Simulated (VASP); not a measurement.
CuSi16 (a cell with a defect): single point with PBE+D3(BJ)

The system is CuSi16 (a cell with a defect).

```
Si Cu
1.0
     0.00000    5.43000    5.43000
     5.43000    0.00000    5.43000
     5.43000    5.43000    0.00000
Si Cu
16 1
Direct
  0.00751 0.00190 0.99199
  0.12657 0.11318 0.13388
  0.00915 0.97465 0.50730
  0.13867 0.11757 0.62025
  0.98659 0.48810 0.03894
  0.12788 0.62797 0.13015
  0.00479 0.50936 0.50329
  0.11481 0.60348 0.66706
  0.49880 0.00190 0.99199
  0.63461 0.13412 0.09685
  0.50879 0.01441 0.46828
  0.62371 0.11761 0.62026
  0.50035 0.50825 0.99123
  0.61421 0.62797 0.13012
  0.48274 0.50940 0.50326
  0.62001 0.64131 0.61882
  0.83759 0.33240 0.49262
```

```yaml
Program: VASP 6.6.1
Task: single point
Functional: PBE
Dispersion: D3(BJ)
Potentials_or_basis: VASP PAW PBE potentials, release 64 (Si, Cu)
Cutoff: 520 eV
k_mesh: 2 × 2 × 2
Occupations: gaussian, width 0.05 eV
Spin: no spin polarisation
Dipole_correction: no
Charge: 1
Further_INCAR_settings: LREAL = Auto; ALGO = Normal; EDIFF = 1e-07; NBANDS = 52; NELECT = 74.0
```

```json
{
 "Largest force": "0.088 eV/Å",
 "Dispersion energy per atom": "-0.334 eV"
}
```

Forces in eV/Å, atoms in the order of the input:
```
Si   0.003 -0.013 -0.018
Si  -0.002  0.000  0.000
Si   0.011  0.006 -0.008
Si   0.016  0.006  0.009
Si  -0.012  0.004 -0.004
Si   0.012  0.011  0.012
Si  -0.011  0.010 -0.019
Si  -0.012 -0.010  0.010
Si   0.003  0.017  0.012
Si   0.020  0.011 -0.010
Si  -0.012  0.007 -0.008
Si   0.015 -0.008 -0.005
Si  -0.015  0.000 -0.001
Si   0.012 -0.012 -0.010
Si  -0.011  0.020 -0.010
Si   0.030  0.004 -0.003
Cu  -0.047 -0.053  0.052
```

Levels at points of the mesh, in eV from the Fermi level:
```tsv
k point	band 35	band 36	band 37	band 38	band 39	band 40
(0.00, 0.00, 0.00)	-0.61	-0.21	-0.07	0.07	0.25	0.56
(0.50, 0.00, 0.00)	-0.94	-0.90	-0.76	0.57	1.07	1.17
(0.00, 0.50, 0.00)	-0.95	-0.93	-0.81	0.53	1.08	1.15
(0.00, 0.00, 0.50)	-0.92	-0.64	-0.50	0.53	0.97	1.36
(0.50, 0.50, 0.50)	-0.94	-0.90	-0.76	0.57	1.07	1.17
(0.50, 0.50, 0.00)	-1.54	-1.46	-1.15	0.66	0.90	1.88
(0.00, 0.50, 0.50)	-1.52	-1.44	-1.20	0.67	0.90	1.89
(0.50, 0.00, 0.50)	-1.54	-1.46	-1.15	0.66	0.90	1.88
```

Wall time 7.6 min on 1 thread of Intel Xeon 8259CL, with other jobs on the host, peak memory 0.49 GiB.

Caveat: the k points lie up to 0.50 Å⁻¹ apart; the cell carries a net charge on a neutralising background, which shifts energy and pressure; the cell is charged against a uniform background, so pressure and absolute levels hang on convention.
